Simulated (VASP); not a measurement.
# Sr2TlB3H2I2 (an interface model) in VASP: single point with PBE

Aim: the single point of Sr2TlB3H2I2 (an interface model) with PBE.

Everything below comes from runs of VASP 6.6.1. Logs are shortened: lines on timing, memory, paths and dates and some standing lists are left out, and cuts for length are marked.

## Step 1: The cell of the first run

The cell holds layers of an interface, 10 atoms: a = 4.175 Å, b = 3.896 Å, c = 13.482 Å, α = 90.48°, β = 91.13°, γ = 88.92°.

## Step 2: Single point, PBE

INCAR reads:

```
PREC = Accurate
ENCUT = 420
EDIFF = 1E-6
ISMEAR = 0
SIGMA = 0.1
LREAL = F
LASPH = T
NELM = 120
ALGO = Normal
ISIF = 2
LWAVE = F
LCHARG = F
GGA = PE
NBANDS = 40
GGA_COMPAT = F
```

KPOINTS reads:

```
regular mesh
0
Gamma
  4 4 1
```

POSCAR reads:

```
Sr2TlB3H2I2
1.0
   -4.1746920000      0.0380760000      0.0404550000
   -0.0380760000      3.8959860000      0.0163180000
    0.1353450000     -0.0545930000    -13.4810420000
B Tl Sr H I
3 1 2 2 2
Direct
    0.0473598446      0.3474913386      0.9237935989
    0.5555492909      0.3261347277      0.8250403502
    0.3809626051      0.9289537998      0.9555534736
    0.9836642059      0.8346531456      0.8136934820
    0.4670203020      0.1345984875      0.2455642290
    0.9423495451      0.6890763977      0.5445002025
    0.0023752717      0.2177192758      0.3936895111
    0.4136890237      0.6504960342      0.3798850700
    0.3711943324      0.0044346226      0.6436873374
    0.0285315866      0.6289507332      0.1529980000
```

Potentials or basis: VASP PAW PBE potentials, release 64 (B, Tl_d, Sr_sv, H, I).

On the command line:

```sh
> cat potpaw_PBE.64/B/POTCAR potpaw_PBE.64/Tl_d/POTCAR potpaw_PBE.64/Sr_sv/POTCAR potpaw_PBE.64/H/POTCAR potpaw_PBE.64/I/POTCAR > POTCAR
> mpirun -np 1 vasp_std > vasp.out
```

OUTCAR:

```text
PREC = Accurate
   ENCUT = 420
   EDIFF = 1E-6
   ISMEAR = 0
   LREAL = F
   LASPH = T
   NELM = 120
   ISIF = 2
   GGA = PE

 ion  position               nearest neighbor table
   1  0.047  0.347  0.924-   3 2.16   4 2.43   4 2.49
   2  0.556  0.326  0.825-   4 2.60   4 2.70   9 2.84   4 3.08   4 3.09
   3  0.381  0.929  0.956-   1 2.16   4 2.54
   4  0.984  0.835  0.814-   1 2.43   1 2.49   3 2.54   2 2.60   2 2.70   9 2.92   2 3.08   2 3.09
                             9 3.46   6 3.67
   5  0.467  0.135  0.246-   8 2.64   8 2.70   7 2.82  10 2.90  10 2.97   7 2.99  10 3.29  10 3.33
                             6 4.78   6 4.95   6 4.97   6 5.07
   6  0.942  0.689  0.545-   9 2.54   7 2.74   7 2.92   9 3.00   8 3.00   9 3.45   4 3.67   9 3.88
                             5 4.78   5 4.95   5 4.97   5 5.07
   7  0.002  0.218  0.394-   6 2.74   5 2.82   6 2.92   5 2.99
   8  0.414  0.650  0.380-   5 2.64   5 2.70   6 3.00
   9  0.371  0.004  0.644-   6 2.54   2 2.84   4 2.92   6 3.00   6 3.45   4 3.46   6 3.88
  10  0.029  0.629  0.153-   5 2.90   5 2.97   5 3.29   5 3.33

  LATTYP: Found a triclinic cell.
 ALAT       =     5.6564692251
 B/A-ratio  =     0.6888053436
 C/A-ratio  =     2.4811337565
 COS(alpha) =     0.0023750662
 COS(beta)  =     0.2071982762
 COS(gamma) =     0.6748318200

  Lattice vectors:

 A1 = (   4.1366160000,   3.8579100000,  -0.0241370000)
 A2 = (  -0.0380760000,   3.8959860000,   0.0163180000)
 A3 = (   4.0393470000,   0.0165170000,  13.4405870000)

Analysis of symmetry for initial positions (statically):
=====================================================================
 Subroutine PRICEL returns:
 Original cell was already a primitive cell.

 Routine SETGRP: Setting up the symmetry group for a
 triclinic supercell.

 Subroutine GETGRP returns: Found  1 space group operations
 (whereof  1 operations were pure point group operations)
 out of a pool of  2 trial point group operations.

The static configuration has the point symmetry C_1 .

Analysis of symmetry for dynamics (positions and initial velocities):
=====================================================================
 Subroutine PRICEL returns:
 Original cell was already a primitive cell.

 Routine SETGRP: Setting up the symmetry group for a
 triclinic supercell.

 Subroutine GETGRP returns: Found  1 space group operations
 (whereof  1 operations were pure point group operations)
 out of a pool of  2 trial point group operations.

[... 101 lines left out ...]
   EDIFF  = 0.1E-05   stopping-criterion for ELM
   LREAL  =      F    real-space projection
[... 7 lines left out ...]
   TEBEG  =    0.0;   TEEND  =   0.0 temperature during run
   PSTRESS=    0.0 pullay stress
   NELECT =      58.0000    total number of electrons
   NUPDOWN=      -1.0000    fix difference up-down
   EMIN   =  10.00;   EMAX   =-10.00  energy-range for DOS
   EFERMI =   0.00;   METHOD = LEGACY
   ISMEAR =     0;   SIGMA  =   0.10  broadening in eV -4-tet -1-fermi 0-gaus
   EFERMI_NEDOS =   21; number of points for ismear=-14 and -15
   IALGO  =     38    algorithm
   IMIX   =      4    mixing-type and parameters
     AMIX     =   0.40;   BMIX     =  1.00
     AMIX_MAG =   1.60;   BMIX_MAG =  1.00
  volume/ion in A,a.u.               =      21.92       147.94
  Fermi-wavevector in a.u.,A,eV,Ry     =   1.050973  1.986052 15.028249  1.104545
  Thomas-Fermi vector in A             =   2.185998
   LORBIT       =      0    0 simple, 1 ext, 2 COOP (PROOUT), +10 PAW based schemes
   GGA     = PE    functional components
   LHFCALC =     F    Hartree Fock is set to
   AEXX    =    0.0000 exact exchange contribution
   IVDW    =     0    specifies the selected vdW correction
   LEPSILON=     F    determine dielectric tensor
   LRPA    =     F    only Hartree local field effects (RPA)
 non-spin polarized calculation
 Gauss-broadening in eV      SIGMA  =   0.10
  energy-cutoff  :      420.00
  volume of cell :      219.22
 maximum number of plane-waves:      4306
   NGX = 13   NGY = 13   NGZ = 45

 number of electron      57.9999997 magnetization

 Free energy of the ion-electron system (eV)
  ---------------------------------------------------
  ext. energy  EPLUGINS =         0.00000000
  ---------------------------------------------------
  free energy    TOTEN  =       -27.32314404 eV

  energy without entropy =      -27.30731777  energy(sigma->0) =      -27.31523090

 E-fermi :   3.7724     XC(G=0):  -9.0082

 val. band max:        3.7456176656   @ k =   0.2500   0.2500   0.0000
 cond. band min:       3.8049878405   @ k =   0.0000   0.0000   0.0000
 fundamental gap:      0.0593701750
 Fermi energy:         3.7724235279

 k-point     1 :       0.0000    0.0000    0.0000
  band No.  band energies     occupation
      1     -31.9438      2.00000
      2     -31.2450      2.00000
      3     -14.6274      2.00000
      4     -13.9848      2.00000
      5     -13.8874      2.00000
      6     -13.4366      2.00000
[... 419 lines left out ...]
     39       8.2124      0.00000
     40       8.5432      0.00000

------------------------ aborting loop because EDIFF is reached ----------------------------------------

  FORCE on cell =-STRESS in cart. coord.  units (eV):
  Direction    XX          YY          ZZ          XY          YZ          ZX
  --------------------------------------------------------------------------------------
  -------------------------------------------------------------------------------------
  Total        9.6913383      6.9850316      3.4977880     -4.5886962     -3.9094415      6.5566794
  in kB       70.8299693     51.0506972     25.5638809    -33.5368761    -28.5724852     47.9200483
  external PRESSURE =      49.1481825 kB  Pullay stress =       0.0000000 kB

 VOLUME and BASIS-vectors are now :
 -----------------------------------------------------------------------------
  energy-cutoff  :      420.00
  volume of cell :      219.22
      direct lattice vectors                 reciprocal lattice vectors
    -4.174692000  0.038076000  0.040455000    -0.239583111 -0.002331443 -0.002395890
    -0.038076000  3.895986000  0.016318000     0.002331443  0.256701475 -0.001016135
     0.135345000 -0.054593000-13.481042000    -0.000716138  0.000303725 -0.074186662

 POSITION                                       TOTAL-FORCE (eV/Angst)
 -----------------------------------------------------------------------------------
     -0.08591      1.30519    -12.44611        -1.814845     -0.998754      0.091234
     -2.22000      1.24673    -11.09461        -0.396447     -0.112735     -2.281067
     -1.49644      3.58153    -12.85129         1.002126      1.432451      1.221914
     -4.02815      3.24483    -10.91602         1.543560     -0.803759     -1.123023
     -1.92156      0.52877     -3.28937        -1.375855     -0.080902     -2.715882
     -3.88656      2.69079     -7.29106         3.384703     -3.559952      5.504168
      0.03508      0.82683     -5.30370         0.297403     -0.290805     -0.410849
     -1.70038      2.52934     -5.09390        -0.273774      0.118731     -0.075508
     -1.46267     -0.00373     -8.66249        -3.933232      4.086400     -1.388415
     -0.12235      2.44312     -2.05116         1.566361      0.209325      1.177426
 -----------------------------------------------------------------------------------
    total drift:                               -0.000149     -0.000066     -0.000210

  FREE ENERGIE OF THE ION-ELECTRON SYSTEM (eV)
  ---------------------------------------------------
  free  energy   TOTEN  =       -27.3231440368 eV

  energy  without entropy=      -27.3073177694  energy(sigma->0) =      -27.31523090
```

OSZICAR:

```text
N       E                     dE             d eps       ncg     rms          rms(c)
DAV:   1     0.286825828664E+03    0.28683E+03   -0.23531E+04   800   0.108E+03
DAV:   2    -0.663520832113E+01   -0.29346E+03   -0.28511E+03   944   0.247E+02
DAV:   3    -0.281247206097E+02   -0.21490E+02   -0.21333E+02  1160   0.550E+01
DAV:   4    -0.291424202436E+02   -0.10177E+01   -0.10153E+01  1272   0.105E+01
DAV:   5    -0.291717972565E+02   -0.29377E-01   -0.29375E-01  1088   0.142E+00    0.351E+01
DAV:   6    -0.275471534081E+02    0.16246E+01   -0.27466E+00  1056   0.776E+00    0.213E+01
DAV:   7    -0.278078154558E+02   -0.26066E+00   -0.75209E+00   984   0.712E+00    0.483E+00
DAV:   8    -0.273640903542E+02    0.44373E+00   -0.62621E+00   968   0.373E+00    0.181E+00
DAV:   9    -0.273264968317E+02    0.37594E-01   -0.26049E-01  1064   0.160E+00    0.964E-01
DAV:  10    -0.273234391316E+02    0.30577E-02   -0.43389E-02  1064   0.704E-01    0.444E-01
DAV:  11    -0.273232920328E+02    0.14710E-03   -0.15778E-02  1000   0.459E-01    0.217E-01
DAV:  12    -0.273230846915E+02    0.20734E-03   -0.22644E-03   960   0.167E-01    0.122E-01
DAV:  13    -0.273231415405E+02   -0.56849E-04   -0.69300E-04  1088   0.935E-02    0.691E-02
DAV:  14    -0.273231383436E+02    0.31969E-05   -0.22556E-04   984   0.533E-02    0.252E-02
DAV:  15    -0.273231428905E+02   -0.45469E-05   -0.43427E-05  1072   0.221E-02    0.135E-02
DAV:  16    -0.273231422664E+02    0.62414E-06   -0.10772E-05  1000   0.118E-02    0.574E-03
DAV:  17    -0.273231439998E+02   -0.17334E-05   -0.41162E-06   824   0.732E-03    0.395E-03
DAV:  18    -0.273231440368E+02   -0.37001E-07   -0.24992E-07   640   0.218E-03
   1 F= -.27323144E+02 E0= -.27315231E+02  d E =-.158263E-01
```

It used 110 s of CPU time on 1 thread of Intel Xeon 8481C, on a shared host.

What came out:

| Property | Result |
| --- | --- |
| Free energy | -27.3231 eV |
| Pressure | 4.9 GPa |
| Largest force | 7.377 eV/Å |
| Band gap on the k mesh | zero (bands 29 and 30 overlap by 1.02 eV) |

Forces in eV/Å, atoms in the order of the input:
```
B   -1.815 -0.999  0.091
B   -0.396 -0.113 -2.281
B    1.002  1.432  1.222
Tl   1.544 -0.804 -1.123
Sr  -1.376 -0.081 -2.716
Sr   3.385 -3.560  5.504
H    0.297 -0.291 -0.411
H   -0.274  0.119 -0.076
I   -3.933  4.086 -1.388
I    1.566  0.209  1.177
```

Stress tensor (GPa, compression positive):
```
 7.08 -3.35  4.79
-3.35  5.11 -2.86
 4.79 -2.86  2.56
```

Levels at points of the mesh, in eV from the Fermi level:
| k point | band 25 | band 26 | band 27 | band 28 | band 29 | band 30 | band 31 | band 32 | band 33 | band 34 |
| --- | --- | --- | --- | --- | --- | --- | --- | --- | --- | --- |
| (0.00, 0.00, 0.00) | -2.19 | -1.70 | -1.36 | -1.19 | 0.03 | 0.17 | 1.06 | 1.77 | 2.23 | 2.26 |
| (0.50, 0.00, 0.00) | -2.24 | -1.67 | -1.07 | -0.33 | 0.41 | 0.64 | 1.09 | 1.38 | 2.01 | 2.24 |
| (0.00, 0.50, 0.00) | -2.23 | -1.57 | -1.13 | -1.01 | -0.38 | 0.55 | 1.02 | 1.32 | 2.27 | 2.48 |
| (0.50, 0.50, 0.00) | -3.21 | -1.34 | -1.28 | -1.10 | -0.77 | -0.61 | -0.50 | 2.08 | 2.40 | 3.32 |

Caveat: the k points lie up to 0.47 Å⁻¹ apart, too coarse for converged energies and pressures of a metal; spin-orbit coupling is left out, which moves the levels of the heavy elements.

The gap in the log of VASP goes by the Fermi energy; the results here count the filled bands.